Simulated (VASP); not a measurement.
Input of a VASP 6.6.1 run:

File INCAR:

```
ALGO     = Normal         # electronic algorithm
EDIFF    = 1E-6           # SCF threshold, eV
ENCUT    = 500            # plane-wave cutoff, eV
GGA      = PE             # functional
GGA_COMPAT= False        
ISIF     = 2              # what is computed and relaxed
ISMEAR   = 0              # smearing method
LASPH    = True           # aspherical terms in the spheres
LCHARG   = True           # write CHGCAR
LELF     = True           # ELF
LMAXMIX  = 6              # l up to which the mixer works
LREAL    = False          # projectors in reciprocal space
LVHAR    = True         
LWAVE    = False          # write WAVECAR
NBANDS   = 38             # bands
NELM     = 200            # most SCF steps
PREC     = Accurate       # precision mode
SIGMA    = 0.1            # smearing width, eV
```

KPOINTS

```
k-points
0
Gamma
  6 6 6
```

Contents of POSCAR:

```
SmTa3Cl2
1.0
    4.8280281062      0.0000000000      0.0000000000
   -2.4140140531      4.1811949902      0.0000000000
    0.0000000000      0.0000000000      6.5187554383
Sm Ta Cl
1 3 2
Direct
    0.6666666667      0.3333333333      0.9533968498
    0.0000000000      0.0000000000      0.5736008834
    0.3333333333      0.6666666667      0.4605063763
    0.6666666667      0.3333333333      0.4834048242
    0.0000000000      0.0000000000      0.9463585569
    0.3333333333      0.6666666667      0.0827325096
```

Potentials or basis: VASP PAW PBE potentials, release 64 (Sm_3, Ta_pv, Cl), 4f in core.

The run is started by

```console
$ cat potpaw_PBE.64/Sm_3/POTCAR potpaw_PBE.64/Ta_pv/POTCAR potpaw_PBE.64/Cl/POTCAR > POTCAR
$ mpirun -np 1 vasp_std > vasp.out
```

Task: Estimate the pressure.

Result: 2.0 GPa.

Task: Predict the largest force.

Result: 0.021 eV/Å.

Forces on the atoms (eV/Å):
```
Sm   0.000  0.000  0.012
Ta   0.000  0.000 -0.021
Ta   0.000  0.000  0.003
Ta   0.000  0.000  0.003
Cl   0.000  0.000  0.014
Cl   0.000  0.000 -0.011
```

Caveat: spin-orbit coupling is left out, which moves the levels of the heavy elements; the 4f electrons are frozen in the core, so they carry no moment and show no levels; the run has no spin polarisation. Spin polarisation is off, so any magnetic state and its effect on volume and gap are missing.

Cost: the PBE single point behind this (6 atoms in its input) took 75 s of wall time on one MPI rank of Intel Xeon 6975P-C (Granite Rapids). The host was shared with other jobs, which can slow a run.
